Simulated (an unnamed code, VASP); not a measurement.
One calculation of CsSnI3, two programs

File INCAR:

```
SYSTEM = CsSnI3
PREC = Accurate
ENCUT = 500
EDIFF = 1E-6
ISMEAR = -1
SIGMA = 0.02
LREAL = .False.
LASPH = .True.
NELM = 120
ALGO = Normal
ISIF = 2
LWAVE = .False.
LCHARG = .False.
GGA = PE
NBANDS = 30
GGA_COMPAT = .False.
```

KPOINTS

```
regular mesh
0
Gamma
  4 4 4
  0 0 0
```

POSCAR

```
CsSnI3
1.0
    6.2057000000      0.0000000000      0.0000000000
    0.0000000000      6.2057000000      0.0000000000
    0.0000000000      0.0000000000      6.2057000000
Cs I Sn
1 3 1
Direct
    0.0000000000      0.0000000000      0.0000000000
    0.5000000000      0.5000000000      0.0000000000
    0.5000000000      0.0000000000      0.5000000000
    0.0000000000      0.5000000000      0.5000000000
    0.5000000000      0.5000000000      0.5000000000
```

The input input.yaml:

```yaml
crystal:
  lattice:
    - [6.2057, 0.0, 0.0]
    - [0.0, 6.2057, 0.0]
    - [0.0, 0.0, 6.2057]
  atoms:
    - { symbol: Cs, position: [0.0, 0.0, 0.0] }
    - { symbol: I, position: [0.5, 0.5, 0.0] }
    - { symbol: I, position: [0.5, 0.0, 0.5] }
    - { symbol: I, position: [0.0, 0.5, 0.5] }
    - { symbol: Sn, position: [0.5, 0.5, 0.5] }
kpoints:
  mp_grid: { grid: [4, 4, 4] }
  band_path:
    path:
      - [[0.0, 0.0, 0.0], [0.0, 0.5, 0.0], [0.5, 0.5, 0.0], [0.0, 0.0, 0.0], [0.5, 0.5, 0.5], [0.0, 0.5, 0.0]]
      - [[0.5, 0.5, 0.5], [0.5, 0.5, 0.0]]
    npoints: 10
hamiltonian:
  xc: pbe
scf:
  occupations: { method: fermi_dirac, width: 0.02 }
  n_extra_bands: 5
output:
  forces: true
  stress: true
  eigenvalues: true
  write_density: true
  write_potential: true
  elf: true
  volumetric_format: npy
```

Alike in both runs: functional PBE; k mesh 4 × 4 × 4; occupations fermi-dirac, width 0.02 eV; no spin polarisation.

|  | VASP | unnamed code |
| --- | --- | --- |
| version | VASP 6.6.1 | unnamed code |
| potentials or method | VASP PAW PBE potentials, release 64 (Cs_sv, I, Sn_d) | unnamed-code PAW |
| plane-wave cutoff (eV) | 500 | 420 |
| valence electrons in the cell | 44 | 74 |
| task | single point | band structure |

|  | VASP | unnamed code | unnamed code less VASP |
| --- | --- | --- | --- |
| gap on the k mesh at the Fermi level (eV) | 0.30 | 0.31 | +0.006 |
| least direct gap on the mesh (eV) | 0.30 | 0.31 | +0.006 |
| pressure (GPa) | 0.8 | 0.8 | 0.00 |

With one functional, cell and mesh, what is left measures potentials, basis and numerics. VASP's potentials hold 44 valence electrons a cell and the unnamed code's 74, so a difference there can come from the potentials and not from the codes.

Neither program's run includes spin-orbit coupling.

Time and hardware:

|  | VASP | unnamed code |
| --- | --- | --- |
| wall time | not given | 8.3 s |
| run on | 1 core | 2 threads |
| processor | Intel Xeon 8481C | AMD EPYC 7R13 (Zen 3) |
| launch command | `mpirun -np 1 vasp_std > vasp.out` | `dft run input.yaml --threads 2 --pin off --max-ram 20275MiB --backend cpu --events-out ev --progress --plain --runs-dir out` |

Each time is that of a single run on a host shared with other jobs, which can slow it. A run may also have computed things that aren't shown. The unnamed code was a development build. These times show the scale of the cost.
